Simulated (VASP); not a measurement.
# AlNi3 (Pm-3m) in VASP: further runs, part 2 of 2

VASP 6.6.1.

## 3. Single point, PBE, collinear spin, ferromagnetic start (13.66 Å³/atom)

The input, INCAR:

```
PREC = Accurate
ENCUT = 520
EDIFF = 1E-6
ISMEAR = -1
SIGMA = 0.03
LREAL = F
LASPH = T
NELM = 150
ALGO = Normal
ISIF = 2
LWAVE = F
LCHARG = F
ISPIN = 2
MAGMOM = 0 0.375 0.375 0.375
LORBIT = 11
LMAXMIX = 4
GGA = PE
NBANDS = 28
```

The input, KPOINTS:

```
Automatic mesh
0
Gamma
  10 10 10
```

The input, POSCAR:

```
AlNi3
1.0
    3.7950956590      0.0000000000      0.0000000000
    0.0000000000      3.7950956590      0.0000000000
    0.0000000000      0.0000000000      3.7950956590
Al Ni
1 3
Direct
    0.0000000000      0.0000000000      0.0000000000
    0.0000000000      0.5000000000      0.5000000000
    0.5000000000      0.0000000000      0.5000000000
    0.5000000000      0.5000000000      0.0000000000
```

Potentials or basis: VASP PAW PBE potentials, release 64 (Al, Ni).

Run with:

```sh
cat potpaw_PBE.64/Al/POTCAR potpaw_PBE.64/Ni/POTCAR > POTCAR
mpirun -np 1 vasp_std > vasp.out
```

OUTCAR:

```text
PREC = Accurate
   ENCUT = 520
   EDIFF = 1E-6
   ISMEAR = -1
   LREAL = F
   LASPH = T
   NELM = 150
   ISIF = 2
   ISPIN = 2
   LORBIT = 11
   GGA = PE

 ion  position               nearest neighbor table
   1  0.000  0.000  0.000-   2 2.68   3 2.68   4 2.68   2 2.68   3 2.68   2 2.68   4 2.68   2 2.68
                             3 2.68   4 2.68   3 2.68   4 2.68
   2  0.000  0.500  0.500-   1 2.68   3 2.68   4 2.68   1 2.68   4 2.68   1 2.68   3 2.68   1 2.68
                             3 2.68   4 2.68   4 2.68   3 2.68
   3  0.500  0.000  0.500-   1 2.68   2 2.68   4 2.68   1 2.68   4 2.68   2 2.68   4 2.68   4 2.68
                             1 2.68   2 2.68   1 2.68   2 2.68
   4  0.500  0.500  0.000-   1 2.68   2 2.68   3 2.68   2 2.68   3 2.68   1 2.68   3 2.68   3 2.68
[... 1723 lines left out ...]

 POSITION                                       TOTAL-FORCE (eV/Angst)
 -----------------------------------------------------------------------------------
      0.00000      0.00000      0.00000         0.000000      0.000000      0.000000
      0.00000      1.89755      1.89755         0.000000      0.000000      0.000000
      1.89755      0.00000      1.89755         0.000000      0.000000      0.000000
      1.89755      1.89755      0.00000         0.000000      0.000000      0.000000
 -----------------------------------------------------------------------------------
    total drift:                                0.000000      0.000000      0.000000

  FREE ENERGIE OF THE ION-ELECTRON SYSTEM (eV)
  ---------------------------------------------------
  free  energy   TOTEN  =       -21.1517942575 eV

  energy  without entropy=      -21.1390082152  energy(sigma->0) =      -21.14540124

 total charge

# of ion       s       p       d       tot
------------------------------------------
    1        0.396   0.322   0.000   0.718
    2        0.420   0.367   8.318   9.105
    3        0.420   0.367   8.318   9.105
    4        0.420   0.367   8.318   9.105
--------------------------------------------------
tot          1.655   1.423  24.954  28.032

 magnetization (x)

# of ion       s       p       d       tot
------------------------------------------
    1       -0.001  -0.009   0.000  -0.010
    2       -0.004  -0.010   0.300   0.286
    3       -0.004  -0.010   0.300   0.286
    4       -0.004  -0.010   0.300   0.286
--------------------------------------------------
tot         -0.012  -0.039   0.900   0.848
```

Run time: 90 s. Hardware: 1 thread of Intel Xeon 8481C, shared host; peak memory 0.25 GiB.

Results:

| Item | Value |
| --- | --- |
| Free energy | -21.1518 eV |
| Pressure | -21.6 GPa |
| Net moment | 0.77 μB per cell |
| Site moments | Al -0.01; Ni +0.29 μB |
| Valence electrons inside the program's atomic spheres | Al 0.72; Ni 9.11 |

Levels at points of the mesh, in eV from the Fermi level:
Spin up:
```tsv
k point	band 13	band 14	band 15	band 16	band 17	band 18	band 19	band 20	band 21	band 22
(0.00, 0.00, 0.00)	-0.30	-0.21	-0.21	-0.21	0.85	0.85	0.85	5.52	5.54	5.54
(0.50, 0.00, 0.00)	-1.03	-0.95	-0.87	-0.47	-0.21	4.59	4.59	5.02	5.02	5.84
(0.50, 0.50, 0.00)	-1.06	-0.98	-0.87	-0.81	-0.50	0.53	0.53	6.77	7.26	7.31
(0.50, 0.50, 0.50)	-1.04	-0.88	-0.88	-0.32	-0.32	-0.32	0.14	2.22	3.14	3.14
```
Spin down:
```csv
k point,band 13,band 14,band 15,band 16,band 17,band 18,band 19,band 20
"(0.00, 0.00, 0.00)",0.00,0.27,0.27,0.27,0.80,0.80,0.80,5.56
"(0.50, 0.00, 0.00)",-0.69,-0.69,-0.62,-0.27,0.27,4.63,4.63,5.05
"(0.50, 0.50, 0.00)",-0.86,-0.85,-0.60,-0.42,-0.34,0.85,0.85,6.78
"(0.50, 0.50, 0.50)",-0.88,-0.68,-0.68,0.09,0.09,0.09,0.10,2.33
```

Caveat: the cell stands under tension.

## 4. Single point, PBE, collinear spin, ferromagnetic start

This run uses another cell than the first one, of 10.93 Å³/atom.

The input, INCAR:

```
ALGO = Normal
EDIFF = 1E-7
ENCUT = 520
GGA = PE
ISIF = 2
ISMEAR = -1
ISPIN = 2
LASPH = T
LCHARG = T
LELF = T
LMAXMIX = 4
LORBIT = 11
LREAL = F
LVHAR = T
LWAVE = F
MAGMOM = 0 1.5 1.5 1.5
NBANDS = 28
NELM = 150
PREC = Accurate
SIGMA = 0.03
```

The input, KPOINTS:

```
k-points
0
Gamma
  12 12 12
```

The input, POSCAR:

```
AlNi3
1.0
    3.5230547267      0.0000000000      0.0000000000
    0.0000000000      3.5230547267      0.0000000000
    0.0000000000      0.0000000000      3.5230547267
Al Ni
1 3
Direct
    0.0000000000      0.0000000000      0.0000000000
    0.0000000000      0.5000000000      0.5000000000
    0.5000000000      0.0000000000      0.5000000000
    0.5000000000      0.5000000000      0.0000000000
```

Run with:

```sh
cat potpaw_PBE.64/Al/POTCAR potpaw_PBE.64/Ni/POTCAR > POTCAR
mpirun -np 1 vasp_std > vasp.out
```

Run time: 2.3 min. Hardware: 1 thread of Intel Xeon 8481C, shared host; peak memory 0.28 GiB.

Results (log left out):

```yaml
Free_energy: -21.8662 eV
Pressure: 7.3 GPa
Net_moment: 0.70 μB per cell
Site_moments: Al -0.01; Ni +0.25 μB
Valence_electrons_inside_the_program's_atomic_spheres: Al 0.82; Ni 9.45
```

Levels at points of the mesh, in eV from the Fermi level:
Spin up:
```
           k point  band 14  band 15  band 16  band 17  band 18  band 19  band 20  band 21
(0.00, 0.00, 0.00)    -0.08    -0.08    -0.08     0.87     0.87     0.87     6.72     6.72
(0.50, 0.00, 0.00)    -1.21    -1.08    -0.52    -0.08     5.64     5.64     5.68     5.68
(0.50, 0.50, 0.00)    -1.24    -1.02    -1.00    -0.60     0.87     0.87     8.31     8.31
(0.50, 0.50, 0.50)    -1.11    -1.11    -0.26    -0.26    -0.26    -0.21     3.56     4.16
```
Spin down:
```tsv
k point	band 14	band 15	band 16	band 17	band 18	band 19
(0.00, 0.00, 0.00)	0.35	0.35	0.35	0.84	0.84	0.84
(0.50, 0.00, 0.00)	-0.96	-0.85	-0.34	0.36	5.70	5.70
(0.50, 0.50, 0.00)	-1.13	-0.82	-0.61	-0.47	1.16	1.16
(0.50, 0.50, 0.50)	-0.93	-0.93	-0.24	0.11	0.11	0.11
```

Caveat: the cell stands under pressure.
